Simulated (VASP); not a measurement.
# SnO2 (I4_1/amd) in VASP: notebook

The runs below take SnO2 through single point, with LDA.

Program: VASP 6.6.1. These are calculated values, not measurements. Logs are shortened: lines on timing, memory, paths and dates and some standing lists are left out, and cuts for length are marked.

## (1) The cell of the first run

The structure is tetragonal, space group I4_1/amd (No. 141). Conventional cell: a = 3.654 Å, b = 3.654 Å, c = 10.995 Å, α = 90.00°, β = 90.00°, γ = 90.00°. Within 2.5 Å of Sn (site symmetry -4m2) lie 6 O at 1.90 to 2.23 Å. O (site symmetry 2mm) has 3 Sn at 1.90 to 2.23 Å and 2 O at 2.51 Å within 2.6 Å.

## (2) Single point, LDA (strain -0.080 along x and y, +0.080 along z)

File INCAR:

```
  ALGO = Normal
  EDIFF = 1E-6
  ENCUT = 520
  ISIF = 2
  ISMEAR = 0
  LASPH = T
  LCHARG = T
  LELF = T
  LREAL = F
  LVHAR = T
  LWAVE = F
  NBANDS = 35
  NELM = 60
  PREC = Accurate
  SIGMA = 0.05
```

File KPOINTS:

```
k-points
0
Gamma
  10 10 10
```

File POSCAR:

```
SnO2
1.0
   -1.8272239936      1.8272239936      5.4973812135
    1.8272239936     -1.8272239936      5.4973812135
    1.8272239936      1.8272239936     -5.4973812135
Sn O
2 4
Direct
    0.7500000000      0.2500000000      0.5000000000
    0.0000000000      0.0000000000      0.0000000000
    0.7969975834      0.7969975834      0.0000000000
    0.9530024166      0.4530024166      0.5000000000
    0.2030024166      0.2030024166      0.0000000000
    0.5469975834      0.0469975834      0.5000000000
```

Potentials or basis: VASP PAW LDA potentials, release 64 (Sn_d, O).

Run with:

```console
$ cat potpaw_LDA.64/Sn_d/POTCAR potpaw_LDA.64/O/POTCAR > POTCAR
$ mpirun -np 1 vasp_std > vasp.out
```

OUTCAR:

```text
EDIFF = 1E-6
   ENCUT = 520
   ISIF = 2
   ISMEAR = 0
   LASPH = T
   LREAL = F
   NELM = 60
   PREC = Accurate

 ion  position               nearest neighbor table
   1  0.750  0.250  0.500-   3 1.90   5 1.90   3 1.90   5 1.90   4 2.23   6 2.23   2 3.30   2 3.30
                             2 3.30   2 3.30
   2  0.000  0.000  0.000-   6 1.90   4 1.90   6 1.90   4 1.90   3 2.23   5 2.23   1 3.30   1 3.30
                             1 3.30   1 3.30
   3  0.797  0.797  0.000-   1 1.90   1 1.90   2 2.23
   4  0.953  0.453  0.500-   2 1.90   2 1.90   1 2.23
   5  0.203  0.203  0.000-   1 1.90   1 1.90   2 2.23
   6  0.547  0.047  0.500-   2 1.90   2 1.90   1 2.23

  LATTYP: Found a body centered tetragonal cell.
 ALAT       =     3.6544479872
 C/A-ratio  =     3.0085973218

  Lattice vectors:

 A1 = (  -1.8272239936,   1.8272239936,   5.4973812135)
 A2 = (   1.8272239936,  -1.8272239936,   5.4973812135)
 A3 = (   1.8272239936,   1.8272239936,  -5.4973812135)

Analysis of symmetry for initial positions (statically):
=====================================================================
 Subroutine PRICEL returns:
 Original cell was already a primitive cell.

 Routine SETGRP: Setting up the symmetry group for a
 body centered tetragonal supercell.

 Subroutine GETGRP returns: Found 16 space group operations
 (whereof  8 operations were pure point group operations)
 out of a pool of 16 trial point group operations.

The static configuration has the point symmetry D_2d.
 The point group associated with its full space group is D_4h.

Analysis of symmetry for dynamics (positions and initial velocities):
=====================================================================
 Subroutine PRICEL returns:
 Original cell was already a primitive cell.

 Routine SETGRP: Setting up the symmetry group for a
 body centered tetragonal supercell.

 Subroutine GETGRP returns: Found 16 space group operations
 (whereof  8 operations were pure point group operations)
 out of a pool of 16 trial point group operations.

The dynamic configuration has the point symmetry D_2d.
 The point group associated with its full space group is D_4h.

 Subroutine INISYM returns: Found 16 space group operations
 (whereof  8 operations are pure point group operations),
 and found     1 'primitive' translations

[... 97 lines left out ...]
   LNONCOLLINEAR =      F non collinear calculations
   LSORBIT =      F    spin-orbit coupling
   LASPH  =      T    aspherical Exc in radial PAW
   ENCUT  =  520.0 eV  38.22 Ry    6.18 a.u.  11.29 11.29 11.29*2*pi/ulx,y,z
   NELM   =     60;   NELMIN=  2; NELMDL= -5     # of ELM steps
   EDIFF  = 0.1E-05   stopping-criterion for ELM
   LREAL  =      F    real-space projection
   EDIFFG = 0.1E-04   stopping-criterion for IOM
   NSW    =      0    number of steps for IOM
   IBRION =     -1    ionic relax: 0-MD 1-quasi-New 2-CG
   NFREE  =      0    steps in history (QN), initial steepest desc. (CG)
   ISIF   =      2    stress and relaxation
   ISYM   =      2    0-nonsym 1-usesym 2-fastsym
   POTIM  = 0.5000    time-step for ionic-motion
   TEBEG  =    0.0;   TEEND  =   0.0 temperature during run
   PSTRESS=    0.0 pullay stress
   NELECT =      52.0000    total number of electrons
   NUPDOWN=      -1.0000    fix difference up-down
   EMIN   =  10.00;   EMAX   =-10.00  energy-range for DOS
   EFERMI =   0.00;   METHOD = LEGACY
   ISMEAR =     0;   SIGMA  =   0.05  broadening in eV -4-tet -1-fermi 0-gaus
   EFERMI_NEDOS =   21; number of points for ismear=-14 and -15
   IALGO  =     38    algorithm
   IMIX   =      4    mixing-type and parameters
     AMIX     =   0.40;   BMIX     =  1.00
     AMIX_MAG =   1.60;   BMIX_MAG =  1.00
  volume/ion in A,a.u.               =      12.24        82.57
  Fermi-wavevector in a.u.,A,eV,Ry     =   1.459294  2.757666 28.974138  2.129539
  Thomas-Fermi vector in A             =   2.575878
   LORBIT       =      0    0 simple, 1 ext, 2 COOP (PROOUT), +10 PAW based schemes
   GGA     = CA    functional components
   LHFCALC =     F    Hartree Fock is set to
   AEXX    =    0.0000 exact exchange contribution
   IVDW    =     0    specifies the selected vdW correction
   LEPSILON=     F    determine dielectric tensor
   LRPA    =     F    only Hartree local field effects (RPA)
 non-spin polarized calculation
 Gauss-broadening in eV      SIGMA  =   0.05
  energy-cutoff  :      520.00
  volume of cell :       73.42
 maximum number of plane-waves:      2004
 NGX is ok and might be reduce to    48

 number of electron      52.0000000 magnetization

 Free energy of the ion-electron system (eV)
  ---------------------------------------------------
  ext. energy  EPLUGINS =         0.00000000
  ---------------------------------------------------
  free energy    TOTEN  =       -40.34855639 eV

  energy without entropy =      -40.34855639  energy(sigma->0) =      -40.34855639

 E-fermi :   5.3071     XC(G=0): -11.4414

 val. band max:        5.0775694113   @ k =  -0.4000   0.4000   0.0000
 cond. band min:       7.5644641881   @ k =   0.0000   0.0000   0.0000
 fundamental gap:      2.4868947767
 Fermi energy:         5.3070548844

 k-point     1 :       0.0000    0.0000    0.0000
  band No.  band energies     occupation
      1     -15.7907      2.00000
      2     -15.6185      2.00000
      3     -15.2663      2.00000
      4     -14.6347      2.00000
      5     -14.2645      2.00000
      6     -14.2645      2.00000
[... 901 lines left out ...]
     34      16.3207      0.00000
     35      18.5577      0.00000

 [... further k-points ...]
[... 5 lines left out ...]
  --------------------------------------------------------------------------------------
  -------------------------------------------------------------------------------------
  Total       17.7550792     17.7550792      0.7149996      0.0000000      0.0000000      0.0000000
  in kB      387.4661544    387.4661544     15.6033169      0.0000000      0.0000000      0.0000000
  external PRESSURE =     263.5118752 kB  Pullay stress =       0.0000000 kB

 VOLUME and BASIS-vectors are now :
 -----------------------------------------------------------------------------
  energy-cutoff  :      520.00
  volume of cell :       73.42
      direct lattice vectors                 reciprocal lattice vectors
    -1.827223994  1.827223994  5.497381213     0.000000000  0.273639139  0.090952397
     1.827223994 -1.827223994  5.497381213     0.273639139  0.000000000  0.090952397
     1.827223994  1.827223994 -5.497381213     0.273639139  0.273639139  0.000000000

 POSITION                                       TOTAL-FORCE (eV/Angst)
 -----------------------------------------------------------------------------------
      0.00000      1.82722      2.74869        -0.000000     -0.000000     -0.000000
      0.00000      0.00000      0.00000        -0.000000     -0.000000     -0.000000
      0.00000      0.00000      8.76280        -0.000000      0.000000      1.569397
      0.00000      1.82722      4.98065         0.000000     -0.000000     -1.569397
      0.00000      0.00000      2.23196        -0.000000      0.000000     -1.569397
      0.00000      1.82722      0.51673         0.000000     -0.000000      1.569397
 -----------------------------------------------------------------------------------
    total drift:                               -0.000000     -0.000000      0.000000

  FREE ENERGIE OF THE ION-ELECTRON SYSTEM (eV)
  ---------------------------------------------------
  free  energy   TOTEN  =       -40.3485563878 eV

  energy  without entropy=      -40.3485563878  energy(sigma->0) =      -40.34855639
```

OSZICAR:

```text
N       E                     dE             d eps       ncg     rms          rms(c)
DAV:   1     0.653293591258E+03    0.65329E+03   -0.25650E+04  7854   0.231E+03
DAV:   2     0.564231726380E+02   -0.59687E+03   -0.56157E+03  7820   0.621E+02
DAV:   3    -0.423887020978E+02   -0.98812E+02   -0.97305E+02  7632   0.213E+02
DAV:   4    -0.475256477294E+02   -0.51369E+01   -0.51056E+01  8832   0.531E+01
DAV:   5    -0.476619870743E+02   -0.13634E+00   -0.13620E+00  8772   0.902E+00    0.180E+01
DAV:   6    -0.403933785762E+02    0.72686E+01   -0.19815E+01 11662   0.697E+01    0.708E+00
DAV:   7    -0.404563230635E+02   -0.62944E-01   -0.26024E+00  7888   0.897E+00    0.361E+00
DAV:   8    -0.403677377780E+02    0.88585E-01   -0.28948E-01 10362   0.676E+00    0.866E-01
DAV:   9    -0.403482052835E+02    0.19532E-01   -0.62432E-02 11337   0.463E+00    0.164E-01
DAV:  10    -0.403485110244E+02   -0.30574E-03   -0.55876E-03  8036   0.530E-01    0.693E-02
DAV:  11    -0.403485602863E+02   -0.49262E-04   -0.35636E-04 11038   0.216E-01    0.248E-02
DAV:  12    -0.403485603892E+02   -0.10295E-06   -0.47155E-05 11035   0.920E-02    0.132E-02
DAV:  13    -0.403485561189E+02    0.42703E-05   -0.16280E-05 10187   0.835E-02    0.352E-03
DAV:  14    -0.403485563878E+02   -0.26885E-06   -0.33982E-06  6665   0.128E-02
   1 F= -.40348556E+02 E0= -.40348556E+02  d E =-.829077E-13
```

Wall time 9.2 min (1 thread of Intel Xeon Platinum 8488C (Sapphire Rapids), shared host); peak memory 0.39 GiB.

Results:

```
Free energy            : -40.3486 eV
Pressure               : 26.4 GPa
Largest force          : 1.569 eV/Å
Band gap on the k mesh : 2.49 eV (least direct gap 2.99 eV)
```

Forces on the atoms (eV/Å):
```
Sn   0.000  0.000  0.000
Sn   0.000  0.000  0.000
O    0.000  0.000  1.569
O    0.000  0.000 -1.569
O    0.000  0.000 -1.569
O    0.000  0.000  1.569
```

Stress tensor (GPa, compression positive):
```
38.75  0.00  0.00
 0.00 38.75  0.00
 0.00  0.00  1.56
```

Caveat: the cell differs from its parent crystal (strain -0.080 along x and y, +0.080 along z); the stress differs along the axes, from 2 to 39 GPa; spin-orbit coupling is left out, which moves the levels of the heavy elements; forces of over 1 eV/Å act on the atoms, so gaps and moduli don't describe the material at rest. A k mesh can miss the band edges.

## (3) Single point, LDA (strain +0.000 along x and y, -0.080 along z)

File INCAR:

```
SYSTEM = SnO2
  PREC = Accurate
  ENCUT = 520
  EDIFF = 1E-6
  ISMEAR = 0
  SIGMA = 0.05
  LREAL = .False.
  LASPH = .True.
  NELM = 80
  ALGO = Normal
  ISIF = 2
  LWAVE = .False.
  LCHARG = .False.
  GGA = CA
  NBANDS = 35
```

File KPOINTS:

```
Automatic mesh
0
Gamma
  10 10 10
  0 0 0
```

POSCAR: that of step 2 with these lines changed.

```diff
@@ -2,5 +2,5 @@
 1.0
-   -1.8272239936      1.8272239936      5.4973812135
-    1.8272239936     -1.8272239936      5.4973812135
-    1.8272239936      1.8272239936     -5.4973812135
+   -1.9861130365      1.9861130365      4.6829543671
+    1.9861130365     -1.9861130365      4.6829543671
+    1.9861130365      1.9861130365     -4.6829543671
 Sn O
```

Potentials or basis: VASP PAW LDA potentials, release 64 (Sn_d, O).

Run with:

```console
$ cat potpaw_LDA.64/Sn_d/POTCAR potpaw_LDA.64/O/POTCAR > POTCAR
$ mpirun -np 1 vasp_std > vasp.out
```

Wall time 8 min (1 thread of Intel Xeon Platinum 8488C (Sapphire Rapids), shared host); peak memory 0.35 GiB.

It converged, with:

```
Free energy            : -40.8161 eV
Pressure               : 25.9 GPa
Largest force          : 2.561 eV/Å
Band gap on the k mesh : 2.97 eV (least direct gap 3.57 eV)
```

Forces in eV/Å, atoms in the order of the input:
```
Sn   0.000  0.000  0.000
Sn   0.000  0.000  0.000
O    0.000  0.000 -2.561
O    0.000  0.000  2.561
O    0.000  0.000  2.561
O    0.000  0.000 -2.561
```

Stress tensor (GPa, compression positive):
```
13.31  0.00  0.00
 0.00 13.31  0.00
 0.00  0.00 50.99
```

Levels at points of the mesh, in eV from the valence-band top:
| k point | band 24 | band 25 | band 26 | band 27 | band 28 | band 29 |
| --- | --- | --- | --- | --- | --- | --- |
| (0.00, 0.00, 0.00) | -0.75 | -0.60 | -0.60 | 2.97 | 7.13 | 9.84 |
| (0.50, 0.00, 0.00) | -0.94 | -0.64 | -0.30 | 6.14 | 7.57 | 8.55 |
| (0.50, 0.50, 0.00) | -0.52 | -0.15 | -0.15 | 8.15 | 8.15 | 8.39 |
| (0.50, 0.50, 0.50) | -1.21 | -0.46 | -0.46 | 5.83 | 5.83 | 7.98 |

Caveat: the cell differs from its parent crystal (strain +0.000 along x and y, -0.080 along z); the stress differs along the axes, from 13 to 51 GPa; spin-orbit coupling is left out, which moves the levels of the heavy elements; forces of over 1 eV/Å act on the atoms, so gaps and moduli don't describe the material at rest. A k mesh can miss the band edges.

## (4) Single point, LDA (strain -0.040 along x and y, +0.000 along z)

File INCAR:

```
SYSTEM = SnO2
  PREC = Accurate
  ENCUT = 520
  EDIFF = 1E-6
  ISMEAR = 0
  SIGMA = 0.05
  LREAL = .FALSE.
  LASPH = .TRUE.
  NELM = 80
  ALGO = Normal
  ISIF = 2
  LWAVE = .FALSE.
  LCHARG = .FALSE.
  NBANDS = 35
```

File KPOINTS:

```
regular mesh
0
G
  10 10 10
  0 0 0
```

POSCAR: that of step 3 with these lines changed.

```diff
@@ -2,5 +2,5 @@
 1.0
-   -1.9861130365      1.9861130365      4.6829543671
-    1.9861130365     -1.9861130365      4.6829543671
-    1.9861130365      1.9861130365     -4.6829543671
+   -1.9066685150      1.9066685150      5.0901677903
+    1.9066685150     -1.9066685150      5.0901677903
+    1.9066685150      1.9066685150     -5.0901677903
 Sn O
```

Potentials or basis: VASP PAW LDA potentials, release 64 (Sn_d, O).

Run with:

```console
$ cat potpaw_LDA.64/Sn_d/POTCAR potpaw_LDA.64/O/POTCAR > POTCAR
$ mpirun -np 1 vasp_std > vasp.out
```

OUTCAR:

```text
SYSTEM = SnO2
   PREC = Accurate
   ENCUT = 520
   EDIFF = 1E-6
   ISMEAR = 0
   LREAL = .FALSE.
   LASPH = .TRUE.
   NELM = 80
   ISIF = 2

 ion  position               nearest neighbor table
   1  0.750  0.250  0.500-   3 1.97   5 1.97   3 1.97   5 1.97   4 2.07   6 2.07   2 3.18   2 3.18
                             2 3.18   2 3.18
   2  0.000  0.000  0.000-   6 1.97   4 1.97   6 1.97   4 1.97   3 2.07   5 2.07   1 3.18   1 3.18
                             1 3.18   1 3.18
   3  0.797  0.797  0.000-   1 1.97   1 1.97   2 2.07
   4  0.953  0.453  0.500-   2 1.97   2 1.97   1 2.07
   5  0.203  0.203  0.000-   1 1.97   1 1.97   2 2.07
   6  0.547  0.047  0.500-   2 1.97   2 1.97   1 2.07

[... 1122 lines left out ...]
  Total       10.2397189     10.2397189      6.1464377      0.0000000     -0.0000000      0.0000000
  in kB      221.6440807    221.6440807    133.0428635      0.0000000     -0.0000000      0.0000000
  external PRESSURE =     192.1103416 kB  Pullay stress =       0.0000000 kB

 VOLUME and BASIS-vectors are now :
 -----------------------------------------------------------------------------
  energy-cutoff  :      520.00
  volume of cell :       74.02
      direct lattice vectors                 reciprocal lattice vectors
    -1.906668515  1.906668515  5.090167790     0.000000000  0.262237508  0.098228589
     1.906668515 -1.906668515  5.090167790     0.262237508  0.000000000  0.098228589
     1.906668515  1.906668515 -5.090167790     0.262237508  0.262237508  0.000000000

 POSITION                                       TOTAL-FORCE (eV/Angst)
 -----------------------------------------------------------------------------------
     -0.00000      1.90667      2.54508         0.000000      0.000000      0.000000
      0.00000      0.00000      0.00000         0.000000      0.000000      0.000000
      0.00000      0.00000      8.11370         0.000000     -0.000000      0.048875
      0.00000      1.90667      4.61172        -0.000000      0.000000     -0.048875
      0.00000      0.00000      2.06663         0.000000     -0.000000     -0.048875
      0.00000      1.90667      0.47845        -0.000000      0.000000      0.048875
 -----------------------------------------------------------------------------------
    total drift:                               -0.000000     -0.000000      0.000000

  FREE ENERGIE OF THE ION-ELECTRON SYSTEM (eV)
  ---------------------------------------------------
  free  energy   TOTEN  =       -41.3127693138 eV

  energy  without entropy=      -41.3127693138  energy(sigma->0) =      -41.31276931
```

stdout:

```text
POSCAR found type information on POSCAR SnO
 POSCAR found :  2 types and       6 ions
 scaLAPACK will be used
 LDA part: xc-table for (Slater(with rela. corr.)+CA(PZ))
 , standard interpolation
 POSCAR, INCAR and KPOINTS ok, starting setup
 FFT: planning ... GRIDC
 FFT: planning ... GRID_SOFT
 FFT: planning ... GRID
 WAVECAR not read
 entering main loop
```

Wall time 9.4 min (1 thread of Intel Xeon Platinum 8488C (Sapphire Rapids), shared host); peak memory 0.39 GiB.

Results:

```yaml
Free_energy: -41.3128 eV
Pressure: 19.2 GPa
Largest_force: 0.049 eV/Å
Band_gap_on_the_k_mesh: 2.59 eV (least direct gap 3.03 eV)
```

Forces in eV/Å, atoms in the order of the input:
```
Sn   0.000  0.000  0.000
Sn   0.000  0.000  0.000
O    0.000  0.000  0.049
O    0.000  0.000 -0.049
O    0.000  0.000 -0.049
O    0.000  0.000  0.049
```

Levels at points of the mesh, in eV from the valence-band top:
| k point | band 24 | band 25 | band 26 | band 27 | band 28 | band 29 |
| --- | --- | --- | --- | --- | --- | --- |
| (0.00, 0.00, 0.00) | -0.73 | -0.45 | -0.45 | 2.59 | 6.53 | 9.41 |
| (0.50, 0.00, 0.00) | -0.83 | -0.61 | -0.28 | 6.02 | 7.04 | 8.34 |
| (0.50, 0.50, 0.00) | -0.74 | -0.01 | -0.01 | 8.21 | 8.21 | 8.45 |
| (0.50, 0.50, 0.50) | -1.12 | -0.32 | -0.32 | 5.24 | 5.24 | 7.53 |

Caveat: the cell differs from its parent crystal (strain -0.040 along x and y, +0.000 along z); the stress differs along the axes, from 13 to 22 GPa; spin-orbit coupling is left out, which moves the levels of the heavy elements.

## (5) Overview

| cell | gap on the mesh (eV) | pressure (GPa) | largest force (eV/Å) |
| --- | --- | --- | --- |
| a = 6.074 Å, angles 145.0, 145.0, 50.4°, 6 atoms | 2.49 | 26.4 | 1.57 |
| a = 5.461 Å, angles 137.3, 137.3, 61.9°, 6 atoms | 2.97 | 25.9 | 2.56 |
| a = 5.760 Å, angles 141.3, 141.3, 55.8°, 6 atoms | 2.59 | 19.2 | 0.05 |

Alike in all rows: task single point; level LDA; potentials or basis VASP PAW LDA potentials, release 64 (Sn_d, O); no spin polarisation; k mesh 10 × 10 × 10; cutoff (eV) 520; smearing gaussian 0.05 eV.

Caveats: spin-orbit coupling is left out, which moves the levels of the heavy elements; forces of over 1 eV/Å act on the atoms, so gaps and moduli don't describe the material at rest (at least some runs); the stress differs along the axes, from 2 to 39 GPa (at least some runs); the stress differs along the axes, from 13 to 51 GPa (at least some runs); the stress differs along the axes, from 13 to 22 GPa (at least some runs).

Total energies depend on the potentials used, so only differences within one code and one set of settings carry meaning.
